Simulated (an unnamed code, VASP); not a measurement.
**SbS in VASP and in the unnamed code**

File INCAR:

```
ALGO     = Normal         # electronic algorithm
EDIFF    = 1E-6           # SCF threshold, eV
EDIFFG   = -0.04          # ionic threshold
ENCUT    = 600            # plane-wave cutoff, eV
GGA      = PE             # functional
IBRION   = 2              # ionic algorithm
ISIF     = 3              # what is computed and relaxed
ISMEAR   = 0              # smearing method
LASPH    = T              # aspherical terms in the spheres
LCHARG   = F              # write CHGCAR
LREAL    = F              # projectors in reciprocal space
LWAVE    = F              # write WAVECAR
NELM     = 60             # most SCF steps
NSW      = 90             # ionic steps
PREC     = Accurate       # precision mode
SIGMA    = 0.1            # smearing width, eV
```

The input KPOINTS:

```
k-points
0
Gamma
  4 4 4
```

Contents of POSCAR:

```
SbS
1.0
    2.4963594707     -6.5771511348      0.0000000000
    2.4963594707      6.5771511348      0.0000000000
    0.0000000000      0.0000000000      4.9714959066
Sb S
2 2
Direct
    0.3544000000      0.6456000000      0.7500000000
    0.6456000000      0.3544000000      0.2500000000
    0.0776000000      0.9224000000      0.7500000000
    0.9224000000      0.0776000000      0.2500000000
```

Input for the unnamed code:

```yaml
crystal:
  lattice:
    - [2.4963594707, -6.5771511348, 0.0]
    - [2.4963594707, 6.5771511348, 0.0]
    - [0.0, 0.0, 4.9714959066]
  atoms:
    - { symbol: Sb, position: [0.3544, 0.6456, 0.75] }
    - { symbol: Sb, position: [0.6456, 0.3544, 0.25] }
    - { symbol: S, position: [0.0776, 0.9224, 0.75] }
    - { symbol: S, position: [0.9224, 0.0776, 0.25] }
basis:
  ecutwfc: 420
kpoints:
  mp_grid: { grid: [4, 4, 4] }
hamiltonian:
  xc: pbe
scf:
  occupations: { method: gaussian, width: 0.1 }
  lower_state_search: "off"
output:
  forces: true
  stress: true
  eigenvalues: true
relax:
  adjacent_minimum: "off"
  f_tol: 0.04
  max_steps: 70
  cell: { stress_tol: 0.4 }
```

Alike in both runs: task relaxation of cell and atoms; functional PBE; k mesh 4 × 4 × 4; occupations gaussian, width 0.1 eV; no spin polarisation.

|  | VASP | unnamed code |
| --- | --- | --- |
| version | VASP 6.6.1 | unnamed code |
| potentials or method | VASP PAW PBE potentials, release 64 (Sb, S), cutoff 600 eV | scalar-relativistic, plane waves, PAW |
| valence electrons in the cell | 22 | 42 |

|  | VASP | unnamed code | unnamed code less VASP |
| --- | --- | --- | --- |
| gap on the k mesh at the Fermi level, each at its own relaxed structure (eV) | none | none | - |
| relaxed volume (Å³/atom) | 23.40 | 23.99 | +0.585 |
| relaxed cell length with the largest relative difference (Å) | 3.921 | 3.653 | -0.2682 |

A gap of «none» marks a metal or a gap that the smearing closes. One of these differences is far larger than is usual between the two programs; its cause wasn't traced. VASP's potentials hold 22 valence electrons a cell and the unnamed code's 42, so a difference there can come from the potentials and not from the codes.

Neither program's run includes spin-orbit coupling. Noted on VASP's run: the volume moved by over 15 %.

Cost of the runs:

- unnamed code: 35 s of wall time on 1 thread of an Intel Xeon 6975P-C (Granite Rapids), started by `dft run input.yaml --threads 1 --pin off --max-ram 2560MiB --backend cpu --events-out ev --progress --plain --runs-dir out`.

Each time is that of a single run on a host shared with other jobs, which can slow it. The unnamed code's time covers its whole relaxation, of 14 steps. The unnamed code was a development build. These times show the scale of the cost.
